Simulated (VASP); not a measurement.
## Hf2Cl5: single point with PBE

Crystal: Hf2Cl5.

```
CELL_PARAMETERS angstrom
3.71524 -6.86161 -0.00811
3.71524 6.86161 -0.00811
-1.26202 0.00000 4.16169
ATOMIC_POSITIONS crystal
Hf 0.36004 0.36004 0.18007
Hf 0.63996 0.63996 0.81993
Cl 0.00000 0.00000 0.00000
Cl 0.54426 0.76792 0.32792
Cl 0.23208 0.45574 0.67208
Cl 0.45574 0.23208 0.67208
Cl 0.76792 0.54426 0.32792
```

```json
{
  "Program": "VASP 6.6.1",
  "Task": "single point",
  "Functional": "PBE",
  "Potentials or basis": "VASP PAW PBE potentials, release 64 (Hf_pv, Cl)",
  "Cutoff": "520 eV",
  "k mesh": "6 × 6 × 8",
  "Occupations": "gaussian, width 0.1 eV",
  "Spin": "no spin polarisation",
  "Dipole correction": "no",
  "Further INCAR settings": "ALGO = Fast; EDIFF = 1e-07; NBANDS = 36"
}
```

| Item | Value |
| --- | --- |
| Pressure | -0.5 GPa |
| Largest force | 0.077 eV/Å |
| Band gap on the k mesh | zero (an odd number of electrons rules out a gap without spin polarisation) |

Forces in eV/Å, atoms in the order of the input:
```
Hf   0.072  0.000  0.022
Hf  -0.072  0.000 -0.022
Cl   0.000  0.000  0.000
Cl  -0.037 -0.067 -0.011
Cl   0.037 -0.067  0.011
Cl   0.037  0.067  0.011
Cl  -0.037  0.067 -0.011
```

Stress tensor (GPa, compression positive):
```
-0.51  0.00  0.01
 0.00 -0.36  0.00
 0.01  0.00 -0.54
```

Levels at points of the mesh, in eV from the Fermi level:
| k point | band 23 | band 24 | band 25 | band 26 | band 27 | band 28 | band 29 | band 30 | band 31 | band 32 |
| --- | --- | --- | --- | --- | --- | --- | --- | --- | --- | --- |
| (0.00, 0.00, 0.00) | -4.63 | -4.50 | -4.21 | -4.14 | -1.42 | 0.11 | 0.43 | 1.42 | 1.45 | 2.04 |
| (0.50, 0.00, 0.00) | -4.83 | -4.79 | -4.64 | -3.90 | -0.82 | 0.19 | 0.32 | 1.43 | 2.16 | 2.30 |
| (0.50, 0.50, 0.00) | -4.64 | -4.56 | -4.21 | -4.08 | -1.42 | 0.08 | 0.41 | 1.56 | 2.09 | 2.18 |
| (0.00, 0.00, 0.50) | -4.80 | -4.55 | -4.25 | -4.19 | -0.82 | -0.52 | 1.32 | 1.84 | 2.01 | 2.15 |
| (0.50, 0.00, 0.50) | -4.74 | -4.55 | -4.25 | -4.20 | -0.82 | -0.55 | 1.32 | 1.90 | 2.07 | 2.15 |
| (0.50, 0.50, 0.50) | -4.68 | -4.55 | -4.26 | -4.20 | -0.82 | -0.59 | 1.32 | 1.95 | 2.14 | 2.15 |

Run time: 16 min on 1 thread of Oxide Virtual Turin-like Processor (shared host), peak memory 0.65 GiB.

Caveat: spin-orbit coupling is left out, which moves the levels of the heavy elements; an odd number of electrons without spin polarisation forces a metal; a magnetic or distorted state may lie lower.
